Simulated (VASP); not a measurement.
Input of a VASP 6.6.1 run:

INCAR

```
SYSTEM = AlCo
ALGO = Normal ; EDIFF = 1E-6
ENCUT = 520 ; GGA = PS
ISIF = 2 ; ISMEAR = 0
LASPH = .True. ; LCHARG = .False.
LREAL = .False. ; LWAVE = .False.
NBANDS = 13 ; NELM = 60
PREC = Accurate ; SIGMA = 0.15
```

KPOINTS

```
k-points
0
Gamma
  16 16 16
  0 0 0
```

POSCAR

```
AlCo
1.0
    3.0449554668      0.0000000000      0.0000000000
    0.0000000000      3.0449554668      0.0000000000
    0.0000000000      0.0000000000      2.9321793384
Al Co
1 1
Direct
    0.0000000000      0.0000000000      0.0000000000
    0.5000000000      0.5000000000      0.5000000000
```

Potentials or basis: VASP PAW PBE potentials, release 64 (Al, Co).

Command:

```sh
$ cat potpaw_PBE.64/Al/POTCAR potpaw_PBE.64/Co/POTCAR > POTCAR
$ mpirun -np 1 vasp_std > vasp.out
```

Question: Estimate the band gap on the k mesh.

Answer: Zero (bands 6 and 7 overlap by 2.63 eV).

Question: Predict the pressure.

Answer: -24.1 GPa.

Stress tensor (GPa, compression positive):
```
-25.45   0.00   0.00
  0.00 -25.45   0.00
  0.00   0.00 -21.41
```

Caveat: the cell differs from its parent crystal (strain +0.080 along x and y, +0.040 along z); the cell stands under tension; the PAW data sets were made with another functional, which shifts forces and pressure a little; the run has no spin polarisation. Spin polarisation is off, so any magnetic state and its effect on volume and gap are missing.

The PBEsol single point behind this (2 atoms in its input) needed 2.2 min of wall time on one MPI rank of AMD EPYC 7R13. The host was shared, so the time is rough.
